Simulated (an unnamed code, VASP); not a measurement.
WS2: VASP beside the unnamed code

INCAR

```
SYSTEM = WS2
  ALGO = Normal
  DIPOL = 0.5 0.5 0.626
  EDIFF = 1E-6
  ENCUT = 400
  GGA = CA
  GGA_COMPAT = .FALSE.
  IDIPOL = 3
  ISIF = 2
  ISMEAR = 0
  LASPH = .TRUE.
  LCHARG = .FALSE.
  LDIPOL = .TRUE.
  LREAL = .FALSE.
  LWAVE = .FALSE.
  NBANDS = 49
  NELM = 120
  NELMDL = -8
  PREC = Accurate
  SIGMA = 0.04
```

The input KPOINTS:

```
k-points
0
G
  9 9 1
  0 0 0
```

The input POSCAR:

```
WS2
1.0
    0.0000000285      5.4140557329      0.0000000000
   -4.6887098164     -2.7070278418      0.0000000000
    0.0000000000      0.0000000000     24.2724354522
S W
6 3
Direct
    0.8333333333      0.1666666667      0.5602944771
    0.5000000000      0.5000000000      0.5600442073
    0.1666666667      0.8333333333      0.5635667225
    0.8333333333      0.1666666667      0.6911063316
    0.5000000000      0.5000000000      0.6909415866
    0.1666666667      0.8333333333      0.6908479410
    0.1662790313      0.4985479238      0.6268278371
    0.8322688925      0.8337209687      0.6268278371
    0.5014520762      0.1677311075      0.6268278371
```

Input for the unnamed code:

```yaml
crystal:
  lattice:
    - [2.85e-08, 5.4140557329, 0.0]
    - [-4.6887098164, -2.7070278418, 0.0]
    - [0.0, 0.0, 24.2724354522]
  atoms:
    - { symbol: S, position: [0.8333333333, 0.1666666667, 0.5602944771] }
    - { symbol: S, position: [0.5, 0.5, 0.5600442073] }
    - { symbol: S, position: [0.1666666667, 0.8333333333, 0.5635667225] }
    - { symbol: W, position: [0.1662790313, 0.4985479238, 0.6268278371] }
    - { symbol: W, position: [0.8322688925, 0.8337209687, 0.6268278371] }
    - { symbol: W, position: [0.5014520762, 0.1677311075, 0.6268278371] }
    - { symbol: S, position: [0.8333333333, 0.1666666667, 0.6911063316] }
    - { symbol: S, position: [0.5, 0.5, 0.6909415866] }
    - { symbol: S, position: [0.1666666667, 0.8333333333, 0.690847941] }
basis:
  ecutwfc: 420
kpoints:
  mp_grid: { grid: [9, 9, 1] }
hamiltonian:
  xc: lda
  pseudopotentials: { kind: paw, paw: { folder: soft_1 } }
scf:
  occupations: { method: gaussian, width: 0.04 }
  n_extra_bands: 9
  max_iter: 160
output:
  forces: true
  eigenvalues: true
  write_density: true
  write_potential: true
  elf: true
  volumetric_format: npy
efield:
  axis: 3
  dipole_correction: true
```

Alike in both runs: task single point; functional LDA; k mesh 9 × 9 × 1; occupations gaussian, width 0.04 eV; no spin polarisation.

|  | VASP | unnamed code |
| --- | --- | --- |
| version | VASP 6.6.1 | unnamed code |
| potentials or method | VASP PAW LDA potentials, release 64 (S, W_sv) | scalar-relativistic, plane waves, PAW |
| plane-wave cutoff (eV) | 400 | 420 |
| valence electrons in the cell | 78 | 78 |

|  | VASP | unnamed code | unnamed code less VASP |
| --- | --- | --- | --- |
| gap on the k mesh at the Fermi level (eV) | 2.00 | 2.00 | -0.003 |
| least direct gap on the mesh (eV) | 2.03 | 2.02 | -0.010 |
| rms of the force components (eV/Å) | 0.305 | 0.312 | +0.0069 |

The unnamed code warns that its potentials were made for another functional, while VASP's fit it. LDA's correlation is that of Perdew and Zunger in VASP and of Perdew and Wang (1992) in the unnamed code. The unnamed code's warnings: xc potential rough in thin density.

Neither program's run includes spin-orbit coupling.

Run times:

- unnamed code: 13 s of wall time on 6 threads of an Arm Neoverse V1, started by `dft run input.yaml --threads 6 --pin off --max-ram 17408MiB --backend cpu --events-out ev --progress --plain --runs-dir out`.

Each run was timed once on a host shared with other jobs, which can slow it. A run may also have computed things that aren't shown. The unnamed code was a development build. These times show the scale of the cost.
